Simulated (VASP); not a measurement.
Runs of VASP 6.6.1 on GaAs. The structure is that of space group F-43m (No. 216), or close to it. The cells are those of the table. 

```tsv
task	cell	gap on the mesh (eV)	pressure (GPa)
relaxation of cell and atoms	relaxed to 20 GPa from a = 3.998 Å, angles 60.0°, 2 atoms	1.37	20.0
single point	a = 3.866 Å, angles 60.0°, 2 atoms	1.55	10.1
single point	a = 3.927 Å, angles 60.0°, 2 atoms	(a)	5.1
relaxation of cell and atoms	relaxed to 10 GPa from a = 3.998 Å, angles 60.0°, 2 atoms	1.55	10.1
single point	a = 3.770 Å, angles 60.0°, 2 atoms	1.37	20.3
```

Alike in all rows: level r2SCAN; potentials or basis VASP PAW PBE potentials, release 64 (Ga_d, As); no spin polarisation; k mesh 6 × 6 × 6; cutoff (eV) 550; smearing methfessel-paxton 0.01 eV.

Q: Fill in the values left out.

A: (a) 1.43.

Caveats: the PAW data sets were made with another functional, which shifts forces and pressure a little; the cell stands under pressure (at least some runs); the cell is relaxed towards a set pressure, so the run minimises the enthalpy, not the energy (at least some runs).

A k mesh can miss the band edges, and the runs leave out spin-orbit coupling on As, Ga.

Wall-clock times with 2 atoms in the input: r2SCAN single point (3 runs), 51 to 65 s each; r2SCAN cell relaxation (2 runs), 3.1 to 4.2 min each. They ran on one MPI rank of Intel Xeon (Emerald Rapids) or Intel Xeon 8481C. Launch command: `mpirun -np 1 vasp_std > vasp.out`. This isn't a like-for-like benchmark. The hosts were shared with other jobs.
